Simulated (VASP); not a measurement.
A run of VASP 6.6.1 is set up as follows.

File INCAR:

```
ALGO = Normal ; EDIFF = 1E-6
ENCUT = 520 ; GGA = PE
ISIF = 2 ; ISMEAR = 0
IVDW = 12 ; LASPH = T
LCHARG = T ; LELF = T
LREAL = F ; LVHAR = T
LWAVE = F ; NBANDS = 11
NELM = 100 ; PREC = Accurate
SIGMA = 0.03
```

The input KPOINTS:

```
k-points
0
Gamma
  16 16 16
```

File POSCAR:

```
C
1.0
    0.0000000000      2.1621849493      3.4425960629
    1.2490042705      0.0000000000      3.4425960629
    1.2490042705      2.1621849493      0.0000000000
C
2
Direct
    0.1403389013      0.8596610987      0.1403389013
    0.8596610987      0.1403389013      0.8596610987
```

Potentials or basis: VASP PAW PBE potentials, release 64 (C).

The run is started by

```sh
$ cat potpaw_PBE.64/C/POTCAR > POTCAR
$ mpirun -np 1 vasp_std > vasp.out
```

Question: Predict the pressure.

Answer: 16.2 GPa.

Question: Estimate the dispersion energy per atom.

Answer: -0.151 eV.

Stress tensor (GPa, compression positive):
```
-8.87  0.00  0.00
 0.00 58.67  0.00
 0.00  0.00 -1.06
```

Caveat: the cell differs from its parent crystal (atoms shifted along a free coordinate); the stress differs along the axes, from -9 to 59 GPa.

Timing: the PBE+D3(BJ) single point behind this (2 atoms in its input) took 75 s of wall time on one MPI rank of Intel Xeon 6975P-C (Granite Rapids). The host was shared, so the time is rough.
